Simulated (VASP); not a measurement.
Set up this calculation in VASP 6.6.1, as the native input.

| Property | Result |
| --- | --- |
| Task | single point |
| Functional | PBE |
| Potentials or basis | VASP PAW PBE potentials, release 64 (As) |
| Cutoff | 500 eV |
| k mesh | 13 × 13 × 13 |
| Occupations | fermi-dirac, width 0.1 eV |
| Spin | non-collinear spin, zero start, spin-orbit coupling |
| Starting moments | [[0.0, 0.0, 0.0]] μB |
| Dipole correction | no |
| Further INCAR settings | ALGO = Normal; EDIFF = 1e-06; NBANDS = 16 |

The structure of As lies in POSCAR:

```
As
1.0
    0.0000000000      2.1305002387      2.1305002387
    2.1305002387      0.0000000000      2.1305002387
    2.1305002387      2.1305002387      0.0000000000
As
1
Direct
    0.0000000000      0.0000000000      0.0000000000
```

This isn't the form of As at room conditions, which is rhombohedral.

These files were run (other wordings do the same):

INCAR

```
PREC = Accurate
ENCUT = 500
EDIFF = 1E-6
ISMEAR = -1
SIGMA = 0.1
LREAL = False
LASPH = True
NELM = 200
ALGO = Normal
ISIF = 2
LWAVE = False
LCHARG = True
MAGMOM = 0 0 0
LORBIT = 11
LSORBIT = True
GGA_COMPAT = False
LORBMOM = True
GGA = PE
LVHAR = True
NBANDS = 16
```

KPOINTS

```
Automatic mesh
0
Gamma
  13 13 13
```

Potentials or basis: VASP PAW PBE potentials, release 64 (As).

Command:

```console
$ cat potpaw_PBE.64/As/POTCAR > POTCAR
$ mpirun -np 1 vasp_ncl > vasp.out
```

It gave:

```json
{
  "Pressure": "0.1 GPa",
  "Net moment": "0.00 μB per cell",
  "Valence electrons inside the program's atomic spheres": "As 2.60"
}
```

Run time: 31 s on 1 thread of Intel(R) Xeon(R) Processor (Emerald Rapids) (shared host), peak memory 0.21 GiB.
